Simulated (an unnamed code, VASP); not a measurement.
One calculation of Ru, two programs

```
CELL_PARAMETERS angstrom
0.00000 1.84838 1.84838
1.84838 0.00000 1.84838
1.84838 1.84838 0.00000
ATOMIC_POSITIONS crystal
Ru 0.00000 0.00000 0.00000
```

Alike in both runs: task single point; functional LDA; k mesh 16 × 16 × 16; occupations fermi-dirac, width 0.1 eV; no spin polarisation.

```csv
,VASP,unnamed code
version,VASP 6.6.1,unnamed code
potentials or method,"VASP PAW LDA potentials, release 64 (Ru_pv), cutoff 520 eV","plane waves (420 eV) with PAW, scalar-relativistic"
valence electrons in the cell,14,16
```

|  | VASP | unnamed code | unnamed code less VASP |
| --- | --- | --- | --- |
| pressure (GPa) | 17.3 | 16.1 | -1.20 |

LDA's correlation is that of Perdew and Zunger in VASP and of Perdew and Wang (1992) in the unnamed code. VASP's potentials hold 14 valence electrons a cell and the unnamed code's 16, so a difference there can come from the potentials and not from the codes.

Time and hardware:

|  | VASP | unnamed code |
| --- | --- | --- |
| wall time | not given | 1.1 s |
| run on | 1 core | 2 threads |
| processor | Intel Xeon 6975P-C (Granite Rapids) | Arm Neoverse V2 |
| launch command | `mpirun -np 1 vasp_std > vasp.out` | not recorded |

Each time is that of a single run on a shared host, so it is rough. A run may also have computed things that aren't shown. The unnamed code was a development build.
